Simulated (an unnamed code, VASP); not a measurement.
**One calculation of CdI2, two programs**

```
Cd I
1.0
     4.41689    0.00000    0.00000
    -2.20844    3.82514    0.00000
     0.00000    0.00000    7.17083
Cd I
1 2
Cartesian
  0.0000 0.0000 0.0000
  0.0000 2.5501 1.6633
  2.2084 1.2750 5.5076
```

Change from the starting cell: hydrostatic strain +4.0%.

Alike in both runs: task single point; functional r2SCAN; k mesh 12 × 12 × 4; no spin polarisation.

```csv
,VASP,unnamed code
version,VASP 6.6.1,unnamed code
potentials or method,"VASP PAW PBE potentials, release 64 (Cd, I)","plane waves, PAW"
plane-wave cutoff (eV),550,500
occupations,"gaussian, width 0.01 eV",fixed
valence electrons in the cell,26,54
```

```csv
,VASP,unnamed code,unnamed code less VASP
gap on the k mesh at the Fermi level (eV),2.90,2.92,+0.021
pressure (GPa),-0.9,-1.0,-0.07
"traceless stress, the component that is largest in VASP (GPa)",0.84,0.85,+0.013
rms of the force components (eV/Å),0.009,0.000,-0.0089
```

VASP's potentials were made for PBE, not for r2SCAN. Atom by atom the forces differ by 0.009 eV/Å (rms over components). VASP's potentials hold 26 valence electrons a cell and the unnamed code's 54, so a difference there can come from the potentials and not from the codes.

Neither program's run includes spin-orbit coupling.

Cost of the runs:

- unnamed code: 12 s of wall time on 4 threads of an Arm Neoverse V1, started by `dft run input.yaml --threads 4 --pin off --max-ram 4608MiB --backend cpu --events-out ev --progress --plain --runs-dir out`.

Each time is that of a single run on a shared host, so it is rough. A time includes anything else that the run computed. The unnamed code was a development build. These times show the scale of the cost.
